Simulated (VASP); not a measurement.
H3BrO:

```xyz
5
Lattice="3.4864 -2.4762 0.0000 3.4864 2.4762 0.0000 -1.7143 0.0000 4.0846" Properties=species:S:1:pos:R:3 pbc="T T T"
H     1.5886    0.0000    1.4396
H     2.1484   -0.8289    2.7777
H     2.1484    0.8289    2.7777
Br   -1.5827    0.0000    4.0383
O     2.2898    0.0000    2.1905
```

```yaml
Program: VASP 6.6.1
Task: relaxation of cell and atoms
Functional: PBE
Potentials_or_basis: VASP PAW PBE potentials, release 64 (H, Br, O)
Cutoff: 600 eV
k_mesh: 6 × 6 × 6
Occupations: gaussian, width 0.02 eV
Spin: no spin polarisation
```

At the start: pressure 0.5 GPa; volume 14.11 Å³/atom.

Where does the relaxation end?

Over 41 steps the energy falls by 4.6 meV/atom and the volume is 15.67 Å³/atom (+11.1 %); space group Cm (No. 8, to 0.1 Å) before, R3m (No. 160, to 0.1 Å).

The path:
| step | energy change (eV) | largest force (eV/Å) | pressure (GPa) | volume (Å³) |
| --- | --- | --- | --- | --- |
| 1 | 0.0000 | 0.1326 | 0.45 | 70.53 |
| 3 | -0.0024 | 0.2322 | -0.07 | 71.00 |
| 5 | -0.0050 | 0.1447 | -0.01 | 71.43 |
| 7 | -0.0061 | 0.1341 | 0.23 | 71.61 |
| 9 | -0.0103 | 0.1194 | 0.25 | 72.48 |
| 11 | -0.0157 | 0.1860 | 0.39 | 76.32 |
| 13 | -0.0167 | 0.1224 | 0.12 | 76.91 |
| 15 | -0.0183 | 0.2101 | -0.10 | 77.46 |
| 17 | -0.0197 | 0.0707 | -0.09 | 77.73 |
| 19 | -0.0201 | 0.0729 | -0.06 | 77.96 |
| 21 | -0.0204 | 0.0469 | -0.01 | 78.10 |
| 23 | -0.0208 | 0.0235 | -0.10 | 78.20 |
| 25 | -0.0208 | 0.0405 | -0.14 | 78.24 |
| 27 | -0.0211 | 0.0613 | 0.07 | 78.13 |
| 29 | -0.0216 | 0.0597 | 0.05 | 78.10 |
| 31 | -0.0217 | 0.0823 | 0.04 | 78.08 |
| 33 | -0.0220 | 0.1155 | 0.05 | 78.10 |
| 35 | -0.0225 | 0.0794 | 0.06 | 78.17 |
| 37 | -0.0226 | 0.0690 | 0.07 | 78.20 |
| 39 | -0.0227 | 0.0312 | 0.05 | 78.23 |
| 41 | -0.0228 | 0.0182 | 0.02 | 78.35 |

Final structure:
```
H Br O
1.0
     3.89545   -2.49882   -0.17419
     3.89545    2.49882   -0.17419
    -2.11195    0.00000    4.11916
H Br O
3 1 1
Cartesian
  1.6854 0.0000 1.3277
  2.2849 -0.8372 2.6536
  2.2849 0.8372 2.6536
  -1.9281 0.0000 4.0269
  2.4029 0.0000 2.0672
```

The PBE cell relaxation behind this (5 atoms in its input) took 12 min of wall time on one MPI rank of AMD EPYC 9R45 (Zen 5). Launch command: `mpirun -np 1 vasp_std > vasp.out`. The host was shared with other jobs.
